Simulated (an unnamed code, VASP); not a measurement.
Two plane-wave programs on Zn2CdSe3

```xyz
6
Lattice="4.3935 0.0000 0.0000 -2.1968 3.8049 0.0000 0.0000 0.0000 8.8564" Properties=species:S:1:pos:R:3 pbc="T T T"
Zn    0.0000    2.5366    4.4282
Zn    2.1968    1.2683    4.4282
Cd    0.0000    0.0000    4.4282
Se    0.0000    0.0000    6.8076
Se    0.0000    0.0000    2.0488
Se    0.0000    0.0000    0.0000
```

Alike in both runs: task relaxation of cell and atoms; functional PBE; k mesh 6 × 6 × 2; occupations gaussian, width 0.1 eV; no spin polarisation.

|  | VASP | unnamed code |
| --- | --- | --- |
| version | VASP 6.6.1 | unnamed code |
| potentials or method | VASP PAW PBE potentials, release 64 (Zn, Cd, Se), cutoff 600 eV | scalar-relativistic, plane waves, PAW |
| valence electrons in the cell | 54 | 92 |

The unnamed code gave:

```
gap on the k mesh at the Fermi level, each at its own relaxed structure (eV)  : none
relaxed volume (Å³/atom)                                                      : 32.65
relaxed length of the cell vector where the two differ most in proportion (Å) : 4.723
```

Q: Estimate VASP's values.

A: gap on the k mesh at the Fermi level, each at its own relaxed structure (eV): none; relaxed volume (Å³/atom): 32.95; relaxed length of the cell vector where the two differ most in proportion (Å): 4.745.

A gap of «none» marks a metal or a gap that the smearing closes. VASP's potentials hold 54 valence electrons a cell and the unnamed code's 92, so a difference there can come from the potentials and not from the codes.

Noted on VASP's run: the volume moved by over 15 %.

Time and hardware:

- unnamed code: 104 s of wall time on 1 thread of an Arm Neoverse V2, started by `dft run input.yaml --threads 1 --pin off --max-ram 2560MiB --backend cpu --events-out ev --progress --plain --runs-dir out`.

Each time is that of a single run on a shared host, so it is rough. The unnamed code's time covers its whole relaxation, of 9 steps. The unnamed code was a development build.
